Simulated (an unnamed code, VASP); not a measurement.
# AlGa2As3: VASP beside the unnamed code

File INCAR:

```
SYSTEM = AlGa2As3
PREC     = Accurate       ! precision mode
ENCUT    = 600            ! plane-wave cutoff, eV
EDIFF    = 1E-7           ! SCF threshold, eV
ISMEAR   = 0              ! smearing method
SIGMA    = 0.1            ! smearing width, eV
LREAL    = .False.        ! projectors in reciprocal space
LASPH    = .True.         ! aspherical terms in the spheres
NELM     = 80             ! most SCF steps
ALGO     = Normal         ! electronic algorithm
ISIF     = 3              ! what is computed and relaxed
LWAVE    = .False.        ! write WAVECAR
LCHARG   = .False.        ! write CHGCAR
GGA      = PE             ! functional
IBRION   = 2              ! ionic algorithm
NSW      = 90             ! ionic steps
EDIFFG   = -0.04          ! ionic threshold
```

Contents of KPOINTS:

```
Automatic mesh
0
Gamma
  6 6 2
  0 0 0
```

File POSCAR:

```
AlGa2As3
1.0
    4.7185565500      0.0000000000      0.0000000000
   -2.3592782800      4.0863898400      0.0000000000
    0.0000000000      0.0000000000      7.7495722600
Al Ga As
1 2 3
Direct
    0.3333333300      0.6666666700      0.0000000000
    0.6666666700      0.3333333300      0.0000000000
    0.0000000000      0.0000000000      0.0000000000
    0.6666666700      0.3333333300      0.2187006300
    0.6666666700      0.3333333300      0.7812993700
    0.6666666700      0.3333333300      0.5000000000
```

Input for the unnamed code:

```yaml
crystal:
  lattice:
    - [4.71855655, 0.0, 0.0]
    - [-2.35927828, 4.08638984, 0.0]
    - [0.0, 0.0, 7.74957226]
  atoms:
    - { symbol: Al, position: [0.33333333, 0.66666667, 0.0] }
    - { symbol: Ga, position: [0.66666667, 0.33333333, 0.0] }
    - { symbol: Ga, position: [0.0, 0.0, 0.0] }
    - { symbol: As, position: [0.66666667, 0.33333333, 0.21870063] }
    - { symbol: As, position: [0.66666667, 0.33333333, 0.78129937] }
    - { symbol: As, position: [0.66666667, 0.33333333, 0.5] }
basis:
  ecutwfc: 420
kpoints:
  mp_grid: { grid: [6, 6, 2] }
hamiltonian:
  xc: pbe
scf:
  occupations: { method: gaussian, width: 0.1 }
  lower_state_search: "off"
output:
  forces: true
  stress: true
  eigenvalues: true
relax:
  adjacent_minimum: "off"
  f_tol: 0.04
  max_steps: 70
  cell: { stress_tol: 0.4 }
```

Alike in both runs: task relaxation of cell and atoms; functional PBE; k mesh 6 × 6 × 2; occupations gaussian, width 0.1 eV; no spin polarisation.

```csv
,VASP,unnamed code
version,VASP 6.6.1,unnamed code
potentials or method,"VASP PAW PBE potentials, release 64 (Al, Ga_d, As), cutoff 600 eV","scalar-relativistic, plane waves, PAW"
valence electrons in the cell,44,74
```

|  | VASP | unnamed code | unnamed code less VASP |
| --- | --- | --- | --- |
| gap on the k mesh at the Fermi level, each at its own relaxed structure (eV) | none | none | - |
| relaxed volume (Å³/atom) | 31.51 | 31.50 | -0.005 |
| relaxed cell length with the largest relative difference (Å) | 9.806 | 9.803 | -0.0027 |

A gap of «none» marks a metal or a gap that the smearing closes. VASP's potentials hold 44 valence electrons a cell and the unnamed code's 74, so a difference there can come from the potentials and not from the codes.

The k mesh is coarse, so the values compare programs but aren't converged. Noted on VASP's run: the volume moved by over 15 %.

Cost of the runs:

- unnamed code: 203 s of wall time on 1 thread of an AMD EPYC (Zen 3), started by `dft run input.yaml --threads 1 --pin off --max-ram 2560MiB --backend cpu --events-out ev --progress --plain --runs-dir out`.

Each run was timed once on a host shared with other jobs, which can slow it. The unnamed code's time covers its whole relaxation, of 12 steps. The unnamed code was a development build. These times show the scale of the cost.
